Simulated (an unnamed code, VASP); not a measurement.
## Two plane-wave programs on WC

Contents of POSCAR:

```
WC
1.0
    0.0000000000      2.1926840000      2.1926840000
    2.1926840000      0.0000000000      2.1926840000
    2.1926840000      2.1926840000      0.0000000000
W C
1 1
Direct
    0.0000000000      0.0000000000      0.0000000000
    0.5000000000      0.5000000000      0.3065092514
```

The input INCAR.step1:

```
SYSTEM = WC
  PREC = Accurate
  ENCUT = 520
  ISMEAR = 0
  SIGMA = 0.15
  LREAL = .False.
  LASPH = .True.
  NELM = 100
  NBANDS = 16
  GGA = PE
  ALGO = Normal
  EDIFF = 1E-4
  LWAVE = .True.
  LCHARG = .False.
```

File INCAR.step2:

```
SYSTEM = WC
  PREC = Accurate
  ENCUT = 520
  EDIFF = 1E-6
  ISMEAR = 0
  SIGMA = 0.15
  LREAL = .False.
  LASPH = .True.
  NELM = 100
  ALGO = Normal
  ISIF = 2
  LWAVE = .False.
  LCHARG = .False.
  METAGGA = R2SCAN
  LMIXTAU = .True.
  NBANDS = 16
  ISTART = 1
```

KPOINTS

```
regular mesh
0
Gamma
  18 18 18
  0 0 0
```

Input for the unnamed code:

```yaml
crystal:
  lattice:
    - [0.0, 2.192684, 2.192684]
    - [2.192684, 0.0, 2.192684]
    - [2.192684, 2.192684, 0.0]
  atoms:
    - { symbol: W, position: [0.0, 0.0, 0.0] }
    - { symbol: C, position: [0.5, 0.5, 0.3065092514] }
basis:
  ecutwfc: 500
kpoints:
  mp_grid: { grid: [18, 18, 18] }
hamiltonian:
  xc: r2scan
scf:
  occupations: { method: gaussian, width: 0.15 }
output:
  forces: true
  stress: true
  eigenvalues: true
```

Alike in both runs: task single point; functional r2SCAN; k mesh 18 × 18 × 18; occupations gaussian, width 0.15 eV; no spin polarisation.

|  | VASP | unnamed code |
| --- | --- | --- |
| version | VASP 6.6.1 | unnamed code |
| potentials or method | VASP PAW PBE potentials, release 64 (W_sv, C) | scalar-relativistic, plane waves, PAW |
| plane-wave cutoff (eV) | 520 | 500 |
| valence electrons in the cell | 18 | 18 |

```csv
,VASP,unnamed code,unnamed code less VASP
gap on the k mesh at the Fermi level (eV),none,none,-
rms of the force components (eV/Å),3.905,3.848,-0.0573
```

VASP's potentials were made for PBE, not for r2SCAN. Atom by atom the forces differ by 0.057 eV/Å (rms over components). A gap of «none» marks a metal or a gap that the smearing closes. With one functional, cell and mesh, what is left measures potentials, basis and numerics.

Neither program's run includes spin-orbit coupling.

How long it took:

|  | unnamed code | VASP |
| --- | --- | --- |
| wall time | 29 s | not given |
| run on | 1 thread | 1 core |
| processor | AMD EPYC 7R43 (Zen 3) | Intel Xeon 6975P-C (Granite Rapids) |
| launch command | `dft run input.yaml --threads 1 --pin off --max-ram 2560MiB --backend cpu --events-out ev --progress --plain --runs-dir out` | `mpirun -np 1 vasp_std > vasp.out` |

Each time is that of a single run on a host shared with other jobs, which can slow it. A time includes anything else that the run computed. The unnamed code was a development build.
